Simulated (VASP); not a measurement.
Input of a VASP 6.6.1 run:

File INCAR:

```
SYSTEM = Os
ALGO = Normal
EDIFF = 1E-7
EDIFFG = -0.005
ENCUT = 600
GGA = PS
GGA_COMPAT = .False.
IBRION = 2
ISIF = 3
ISMEAR = -1
LASPH = .True.
LCHARG = .False.
LREAL = .False.
LWAVE = .False.
NELM = 120
NELMIN = 4
NSW = 60
PREC = Accurate
PSTRESS = 3500.0
SIGMA = 0.1
```

File KPOINTS:

```
k-points
0
Gamma
  19 19 19
  0 0 0
```

POSCAR

```
Os
1.0
    0.0000000000      1.6930593486      1.6930593486
    1.6930593486      0.0000000000      1.6930593486
    1.6930593486      1.6930593486      0.0000000000
Os
1
Direct
    0.0000000000      0.0000000000      0.0000000000
```

Potentials or basis: VASP PAW PBE potentials, release 64 (Os).

Launch:

```sh
$ cat potpaw_PBE.64/Os/POTCAR > POTCAR
$ mpirun -np 1 vasp_std > vasp.out
```

**Question.** Predict the band gap on the k mesh.

**Answer.** Zero (bands 4 and 5 overlap by 6.72 eV).

**Question.** What does it give for the relaxed volume?

**Answer.** 9.82 Å³/atom.

Final structure:
```
Os
1.0
     0.00000    1.69992    1.69992
     1.69992    0.00000    1.69992
     1.69992    1.69992    0.00000
Os
1
Direct
  0.00000 0.00000 0.00000
```

Caveat: the cell is relaxed towards a set pressure, so the run minimises the enthalpy, not the energy; the PAW data sets were made with another functional, which shifts forces and pressure a little; spin-orbit coupling is left out, which moves the levels of the heavy elements.

Cost: the PBEsol cell relaxation behind this needed 75 s (wall time) on one MPI rank of AMD EPYC (Zen 3). The host was shared, so the time is rough.
